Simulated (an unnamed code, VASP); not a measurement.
One calculation of Ca2MgAgC6N6, two programs

```xyz
16
Lattice="0.0000 5.2670 5.2670 5.2670 0.0000 5.2670 5.2670 5.2670 0.0000" Properties=species:S:1:pos:R:3 pbc="T T T"
Ca    2.6335    2.6335    2.6335
Ca    7.9005    7.9005    7.9005
Mg    5.2670    5.2670    5.2670
Ag    0.0000    0.0000    0.0000
C     2.0220    5.2670    5.2670
C     5.2670    2.0220    5.2670
C     5.2670    5.2670    2.0220
C     8.5120    5.2670    5.2670
C     5.2670    8.5120    5.2670
C     5.2670    5.2670    8.5120
N     3.1920    5.2670    5.2670
N     5.2670    3.1920    5.2670
N     5.2670    5.2670    3.1920
N     7.3420    5.2670    5.2670
N     5.2670    7.3420    5.2670
N     5.2670    5.2670    7.3420
```

Alike in both runs: task single point; functional PBE; k mesh 4 × 4 × 4; occupations gaussian, width 0.1 eV; no spin polarisation.

```csv
,VASP,unnamed code
version,VASP 6.6.1,unnamed code
potentials or method,"VASP PAW PBE potentials, release 64 (Ca_sv, Mg, Ag, C, N)","scalar-relativistic, plane waves, PAW"
plane-wave cutoff (eV),520,420
valence electrons in the cell,87,103
```

```tsv
	VASP	unnamed code	unnamed code less VASP
gap on the k mesh at the Fermi level (eV)	none	none	-
pressure (GPa)	10.9	10.6	-0.30
rms of the force components (eV/Å)	1.082	1.218	+0.1360
```

Atom by atom the forces differ by 0.209 eV/Å (rms over components). A gap of «none» marks a metal or a gap that the smearing closes. VASP's potentials hold 87 valence electrons a cell and the unnamed code's 103, so a difference there can come from the potentials and not from the codes.

Noted on VASP's run: the standard files for N, O and F lose accuracy on very short bonds.

Run times:

|  | VASP | unnamed code |
| --- | --- | --- |
| wall time | not given | 12 s |
| run on | 1 core | 1 thread |
| processor | Intel Xeon 6975P-C (Granite Rapids) | Intel Xeon Platinum 8175M (Skylake/Cascade Lake) |
| launch command | `mpirun -np 1 vasp_std > vasp.out` | `dft run input.yaml --threads 1 --pin off --max-ram 2560MiB --backend cpu --events-out ev --progress --plain --runs-dir out` |

Each time is that of a single run on a shared host, so it is rough. A time includes anything else that the run computed. The unnamed code was a development build.
